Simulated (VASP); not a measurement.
# Mn2InN2 (C2/m) in VASP: single point with r2SCAN

Aim: the single point of Mn2InN2 with r2SCAN.

All numbers are computed with VASP 6.6.1; they aren't measurements. Logs are shortened: lines on timing, memory, paths and dates and some standing lists are left out, and cuts for length are marked.

## 1. The cell of the first run

Symmetry: C2/m, No. 12, monoclinic system. The conventional cell has a = 5.554 Å, b = 3.225 Å, c = 7.406 Å, α = 90.00°, β = 90.18°, γ = 90.00°. In (site symmetry 2/m) has 6 N at 3.17 to 3.18 Å and 6 In at 3.21 to 3.23 Å and 6 Mn at 3.41 Å within 4.2 Å. Mn (site symmetry m) has 4 N at 1.88 to 1.97 Å and 3 Mn at 2.51 Å within 2.6 Å. Within 2.5 Å of N (site symmetry m) lie 4 Mn at 1.88 to 1.97 Å.

## 2. Single point, r2SCAN, collinear spin, ferromagnetic start

POSCAR reads:

```
Mn2InN2
1.0
    2.7770159899     -1.6127287546      0.0000000000
    2.7770159899      1.6127287546      0.0000000000
   -0.0228246757      0.0000000000      7.4063662167
In Mn N
1 2 2
Direct
    0.0000000000      0.0000000000      0.5000000000
    0.6664280000      0.6664280000      0.8856840000
    0.3335720000      0.3335720000      0.1143160000
    0.6679540000      0.6679540000      0.1518960000
    0.3320460000      0.3320460000      0.8481040000
```

INCAR.step1 reads:

```
SYSTEM = Mn2InN2
  PREC = Accurate
  ENCUT = 520
  ISMEAR = 0
  SIGMA = 0.05
  LREAL = .False.
  LASPH = .True.
  NELM = 150
  ISPIN = 2
  MAGMOM = 0 4 4 0 0
  LMAXMIX = 4
  NBANDS = 36
  GGA = PE
  ALGO = Normal
  EDIFF = 1E-4
  LWAVE = .True.
  LCHARG = .False.
```

INCAR.step2 reads:

```
SYSTEM = Mn2InN2
  PREC = Accurate
  ENCUT = 520
  EDIFF = 1E-6
  ISMEAR = 0
  SIGMA = 0.05
  LREAL = .False.
  LASPH = .True.
  NELM = 150
  ALGO = Normal
  ISIF = 2
  LWAVE = .False.
  LCHARG = .True.
  ISPIN = 2
  MAGMOM = 0 4 4 0 0
  LORBIT = 11
  LMAXMIX = 4
  METAGGA = R2SCAN
  LMIXTAU = .True.
  LELF = .True.
  LVHAR = .True.
  NBANDS = 36
  ISTART = 1
```

KPOINTS reads:

```
regular mesh
0
Gamma
  8 8 3
  0 0 0
```

Potentials or basis: VASP PAW PBE potentials, release 64 (In_d, Mn_pv, N).

The run is started by

```
cat potpaw_PBE.64/In_d/POTCAR potpaw_PBE.64/Mn_pv/POTCAR potpaw_PBE.64/N/POTCAR > POTCAR
cp INCAR.step1 INCAR
mpirun -np 1 vasp_std > vasp.out
cp INCAR.step2 INCAR
mpirun -np 1 vasp_std > vasp.out
```

OUTCAR:

```text
SYSTEM = Mn2InN2
   PREC = Accurate
   ENCUT = 520
   EDIFF = 1E-6
   ISMEAR = 0
   LREAL = .False.
   LASPH = .True.
   NELM = 150
   ISIF = 2
   ISPIN = 2
   LORBIT = 11
   METAGGA = R2SCAN
   ISTART = 1

 ion  position               nearest neighbor table
   1  0.000  0.000  0.500-   2 3.41   2 3.41   3 3.41   3 3.41   2 3.41   3 3.41
   2  0.666  0.666  0.886-   5 1.88   5 1.88   5 1.88   4 1.97   3 2.51   3 2.51   3 2.51   1 3.41
                             1 3.41   1 3.41
   3  0.334  0.334  0.114-   4 1.88   4 1.88   4 1.88   5 1.97   2 2.51   2 2.51   2 2.51   1 3.41
                             1 3.41   1 3.41
   4  0.668  0.668  0.152-   3 1.88   3 1.88   3 1.88   2 1.97
   5  0.332  0.332  0.848-   2 1.88   2 1.88   2 1.88   3 1.97

  LATTYP: Found a base centered monoclinic cell.
 ALAT       =     5.5540319798
 B/A-ratio  =     0.5807416163
 C/A-ratio  =     1.3335179584
 COS(beta)  =    -0.0030817498

  Lattice vectors:

 A1 = (   2.7770159899,  -1.6127287546,   0.0000000000)
 A2 = (   2.7770159899,   1.6127287546,   0.0000000000)
 A3 = (  -0.0228246757,   0.0000000000,   7.4063662167)

Analysis of symmetry for initial positions (statically):
=====================================================================
 Subroutine PRICEL returns:
 Original cell was already a primitive cell.

 Routine SETGRP: Setting up the symmetry group for a
 base centered monoclinic supercell.

 Subroutine GETGRP returns: Found  4 space group operations
 (whereof  4 operations were pure point group operations)
 out of a pool of  4 trial point group operations.

The static configuration has the point symmetry C_2h.

Analysis of symmetry for dynamics (positions and initial velocities):
=====================================================================
 Subroutine PRICEL returns:
 Original cell was already a primitive cell.

 Routine SETGRP: Setting up the symmetry group for a
 base centered monoclinic supercell.

 Subroutine GETGRP returns: Found  4 space group operations
 (whereof  4 operations were pure point group operations)
 out of a pool of  4 trial point group operations.

The dynamic configuration has the point symmetry C_2h.

Analysis of structural, dynamic, and magnetic symmetry:
=====================================================================
 Subroutine PRICEL returns:
 Original cell was already a primitive cell.

 Routine SETGRP: Setting up the symmetry group for a
 base centered monoclinic supercell.

 Subroutine GETGRP returns: Found  4 space group operations
 (whereof  4 operations were pure point group operations)
 out of a pool of  4 trial point group operations.

The overall configuration has the point symmetry C_2h.

 Subroutine INISYM returns: Found  4 space group operations
 (whereof  4 operations are pure point group operations),
 and found     1 'primitive' translations

----------------------------------------------------------------------------------------

                                     Primitive cell

  volume of cell :      66.3399

  direct lattice vectors                    reciprocal lattice vectors
     2.777015990 -1.612728755  0.000000000     0.180049377 -0.310033537  0.000554870
     2.777015990  1.612728755  0.000000000     0.180049377  0.310033537  0.000554870
    -0.022824676  0.000000000  7.406366217     0.000000000  0.000000000  0.135018978

  length of vectors
     3.211341129  3.211341129  7.406401387     0.358523193  0.358523193  0.135018978

  position of ions in fractional coordinates (direct lattice)
     1.000000000  1.000000000  0.500000000
     0.666428000  0.666428000  0.885684000
     0.333572000  0.333572000  0.114316000
     0.667954000  0.667954000  0.151896000
     0.332046000  0.332046000  0.848104000

  ion indices of the primitive-cell ions
   primitive index   ion index
                 1           1
                 2           2
                 3           3
                 4           4
                 5           5

----------------------------------------------------------------------------------------

 KPOINTS: regular mesh

Automatic generation of k-mesh.
 Grid dimensions read from file:
 generate k-points for:    8    8    3

 Generating k-lattice:

  Cartesian coordinates                     Fractional coordinates (reciprocal lattice)
     0.022506172 -0.038754192  0.000069359     0.125000000  0.000000000 -0.000000000
     0.022506172  0.038754192  0.000069359     0.000000000  0.125000000 -0.000000000
     0.000000000  0.000000000  0.045006326     0.000000000  0.000000000  0.333333333

  Length of vectors
     0.044815399  0.044815399  0.045006326

  Shift w.r.t. Gamma in fractional coordinates (k-lattice)
     0.000000000  0.000000000  0.000000000

 Subroutine IBZKPT returns following result:
 ===========================================

 Found     57 irreducible k-points:

 Following reciprocal coordinates:
            Coordinates               Weight
  0.000000  0.000000  0.000000      1.000000
  0.125000  0.000000  0.000000      4.000000
  0.250000  0.000000  0.000000      4.000000
  0.375000  0.000000  0.000000      4.000000
  0.500000  0.000000  0.000000      2.000000
  0.125000  0.125000  0.000000      2.000000
[... 16 lines left out ...]
  0.125000  0.000000  0.333333      4.000000
  0.250000  0.000000  0.333333      4.000000
 [... further k-points ...]
   k-points           NKPTS =     57   k-points in BZ     NKDIM =     57   number of bands    NBANDS=     36
   number of dos      NEDOS =    301   number of ions     NIONS =      5
   total plane-waves  NPLWV =  32256
   dimension x,y,z NGX =    24 NGY =   24 NGZ =   56
   dimension x,y,z NGXF=    48 NGYF=   48 NGZF=  112
   ions per type =               1   2   2
   NGX,Y,Z   is equivalent  to a cutoff of  12.42, 12.42, 12.57 a.u.
   NGXF,Y,Z  is equivalent  to a cutoff of  24.85, 24.85, 25.14 a.u.
 SYSTEM =  Mn2InN2
   PREC   = accura    normal or accurate (medium, high low for compatibility)
   ISTART =      1    job   : 0-new  1-cont  2-samecut
   ICHARG =      0    charge: 1-file 2-atom 10-const
   ISPIN  =      2    spin polarized calculation?
   LNONCOLLINEAR =      F non collinear calculations
   LSORBIT =      F    spin-orbit coupling
   LASPH  =      T    aspherical Exc in radial PAW
   ENCUT  =  520.0 eV  38.22 Ry    6.18 a.u.   5.97  5.97 13.77*2*pi/ulx,y,z
   NELM   =    150;   NELMIN=  2; NELMDL=  0     # of ELM steps
   EDIFF  = 0.1E-05   stopping-criterion for ELM
   LREAL  =      F    real-space projection
   EDIFFG = 0.1E-04   stopping-criterion for IOM
   NSW    =      0    number of steps for IOM
   IBRION =     -1    ionic relax: 0-MD 1-quasi-New 2-CG
   NFREE  =      0    steps in history (QN), initial steepest desc. (CG)
   ISIF   =      2    stress and relaxation
   ISYM   =      2    0-nonsym 1-usesym 2-fastsym
   POTIM  = 0.5000    time-step for ionic-motion
   TEBEG  =    0.0;   TEEND  =   0.0 temperature during run
   PSTRESS=    0.0 pullay stress
   NELECT =      49.0000    total number of electrons
   NUPDOWN=      -1.0000    fix difference up-down
   EMIN   =  10.00;   EMAX   =-10.00  energy-range for DOS
   EFERMI =   0.00;   METHOD = LEGACY
   ISMEAR =     0;   SIGMA  =   0.05  broadening in eV -4-tet -1-fermi 0-gaus
   EFERMI_NEDOS =   21; number of points for ismear=-14 and -15
   IALGO  =     38    algorithm
   IMIX   =      4    mixing-type and parameters
     AMIX     =   0.40;   BMIX     =  1.00
     AMIX_MAG =   1.60;   BMIX_MAG =  1.00
  volume/ion in A,a.u.               =      13.27        89.54
  Fermi-wavevector in a.u.,A,eV,Ry     =   1.479842  2.796495 29.795822  2.189931
  Thomas-Fermi vector in A             =   2.593949
   LORBIT       =     11    0 simple, 1 ext, 2 COOP (PROOUT), +10 PAW based schemes
   METAGGA = R2SCAN    functional components
   LHFCALC =     F    Hartree Fock is set to
   AEXX    =    0.0000 exact exchange contribution
   IVDW    =     0    specifies the selected vdW correction
   LEPSILON=     F    determine dielectric tensor
   LRPA    =     F    only Hartree local field effects (RPA)
 spin polarized calculation
 Gauss-broadening in eV      SIGMA  =   0.05
  energy-cutoff  :      520.00
  volume of cell :       66.34
 maximum number of plane-waves:      1809
   NGX = 11   NGY = 11   NGZ = 27

 number of electron      49.0000001 magnetization       4.3540396

 Free energy of the ion-electron system (eV)
  ---------------------------------------------------
  ext. energy  EPLUGINS =         0.00000000
  ---------------------------------------------------
  free energy    TOTEN  =       -70.81408807 eV

  energy without entropy =      -70.81074468  energy(sigma->0) =      -70.81241638

 E-fermi :   7.9836     XC(G=0): -12.3173

 val. band max:        7.9809528755   @ k =  -0.2500   0.2500   0.3333
 cond. band min:       7.9896546514   @ k =  -0.2500   0.5000   0.3333
 fundamental gap:      0.0087017759
 Fermi energy:         7.9836022778

 spin component 1

 k-point     1 :       0.0000    0.0000    0.0000
  band No.  band energies     occupation
      1     -44.1041      1.00000
      2     -44.1003      1.00000
      3     -43.9957      1.00000
      4     -43.9921      1.00000
      5     -43.9075      1.00000
      6     -43.6979      1.00000
[... 28 lines left out ...]
     35      19.0141      0.00000
     36      19.1389      0.00000

 k-point     2 :       0.1250    0.0000    0.0000
  band No.  band energies     occupation
      1     -44.1133      1.00000
      2     -44.1058      1.00000
      3     -44.0194      1.00000
      4     -43.9920      1.00000
      5     -43.8856      1.00000
      6     -43.6998      1.00000
[... 28 lines left out ...]
     35      18.0964      0.00000
     36      18.1759      0.00000
[... 817 lines left out ...]
     35      17.9862      0.00000
     36      18.9491      0.00000

 k-point    24 :       0.2500    0.0000    0.3333
  band No.  band energies     occupation
      1     -44.1362      1.00000
      2     -44.1173      1.00000
      3     -44.0617      1.00000
      4     -43.9903      1.00000
      5     -43.8468      1.00000
      6     -43.7072      1.00000
[... 28 lines left out ...]
     35      16.6732      0.00000
     36      17.7482      0.00000

 [... further k-points ...]

 spin component 2

 k-point     1 :       0.0000    0.0000    0.0000
  band No.  band energies     occupation
      1     -40.9952      1.00000
      2     -40.8069      1.00000
      3     -40.8011      1.00000
      4     -40.7552      1.00000
      5     -40.6810      1.00000
      6     -40.6755      1.00000
[... 28 lines left out ...]
     35      19.1764      0.00000
     36      19.2955      0.00000

 k-point     2 :       0.1250    0.0000    0.0000
  band No.  band energies     occupation
      1     -40.9940      1.00000
      2     -40.8436      1.00000
      3     -40.8083      1.00000
      4     -40.7315      1.00000
      5     -40.6853      1.00000
      6     -40.6754      1.00000
[... 28 lines left out ...]
     35      18.1868      0.00000
     36      18.6804      0.00000
[... 817 lines left out ...]
     35      18.0916      0.00000
     36      19.4766      0.00000

 k-point    24 :       0.2500    0.0000    0.3333
  band No.  band energies     occupation
      1     -40.9918      1.00000
      2     -40.9004      1.00000
      3     -40.8219      1.00000
      4     -40.7134      1.00000
      5     -40.6922      1.00000
      6     -40.6740      1.00000
[... 28 lines left out ...]
     35      17.1756      0.00000
     36      18.3900      0.00000

 [... further k-points ...]

------------------------ aborting loop because EDIFF is reached ----------------------------------------

  FORCE on cell =-STRESS in cart. coord.  units (eV):
  Direction    XX          YY          ZZ          XY          YZ          ZX
  --------------------------------------------------------------------------------------
  -------------------------------------------------------------------------------------
  Total        1.6300920      1.4405379      0.9879163      0.0000000      0.0000000     -0.0078528
  in kB       39.3684051     34.7904778     23.8591972      0.0000000      0.0000000     -0.1896525
  external PRESSURE =      32.6726933 kB  Pullay stress =       0.0000000 kB

 VOLUME and BASIS-vectors are now :
 -----------------------------------------------------------------------------
  energy-cutoff  :      520.00
  volume of cell :       66.34
      direct lattice vectors                 reciprocal lattice vectors
     2.777015990 -1.612728755  0.000000000     0.180049377 -0.310033537  0.000554870
     2.777015990  1.612728755  0.000000000     0.180049377  0.310033537  0.000554870
    -0.022824676  0.000000000  7.406366217     0.000000000  0.000000000  0.135018978

 POSITION                                       TOTAL-FORCE (eV/Angst)
 -----------------------------------------------------------------------------------
     -0.01141      0.00000      3.70318         0.000000      0.000000      0.000000
      3.68115      0.00000      6.55970        -0.022433      0.000000      0.100974
      1.85006      0.00000      0.84667         0.022433      0.000000     -0.100974
      3.70637      0.00000      1.12500        -0.024611      0.000000      0.184628
      1.82484      0.00000      6.28137         0.024611      0.000000     -0.184628
 -----------------------------------------------------------------------------------
    total drift:                                0.000000      0.000000      0.000000

  FREE ENERGIE OF THE ION-ELECTRON SYSTEM (eV)
  ---------------------------------------------------
  free  energy   TOTEN  =       -70.8140880715 eV

  energy  without entropy=      -70.8107446801  energy(sigma->0) =      -70.81241638

 total charge

# of ion       s       p       d       tot
------------------------------------------
    1        1.041   0.439   9.854  11.334
    2        0.387   6.417   5.227  12.031
    3        0.387   6.417   5.227  12.031
    4        1.280   2.451   0.000   3.731
    5        1.280   2.451   0.000   3.731
--------------------------------------------------
tot          4.375  18.174  20.309  42.858

 magnetization (x)

# of ion       s       p       d       tot
------------------------------------------
    1        0.023  -0.031   0.004  -0.004
    2        0.025   0.037   2.189   2.252
    3        0.025   0.037   2.189   2.252
    4       -0.003  -0.142   0.000  -0.144
    5       -0.003  -0.142   0.000  -0.144
--------------------------------------------------
tot          0.068  -0.239   4.382   4.211
```

Wall time 34 min (1 thread of Intel Xeon 8259CL, shared host); peak memory 0.33 GiB.

What came out:

| Item | Value |
| --- | --- |
| Free energy | -70.8141 eV |
| Pressure | 3.3 GPa |
| Largest force | 0.186 eV/Å |
| Net moment | 4.35 μB per cell |
| Site moments | In -0.00; Mn +2.25; N -0.14 μB |
| Valence electrons inside the program's atomic spheres | In 11.33; Mn 12.03; N 3.73 |

Forces on the atoms (eV/Å):
```
In   0.000  0.000  0.000
Mn  -0.022  0.000  0.101
Mn   0.022  0.000 -0.101
N   -0.025  0.000  0.185
N    0.025  0.000 -0.185
```

Caveat: the cell stands under pressure; the PAW data sets were made with another functional, which shifts forces and pressure a little; spin-orbit coupling is left out, which moves the levels of the heavy elements; the run started ferromagnetic, and an antiferromagnetic order may lie lower in energy. With open d or f shells a metallic result of r2SCAN can be an artefact of self-interaction; +U or a hybrid may open a gap.
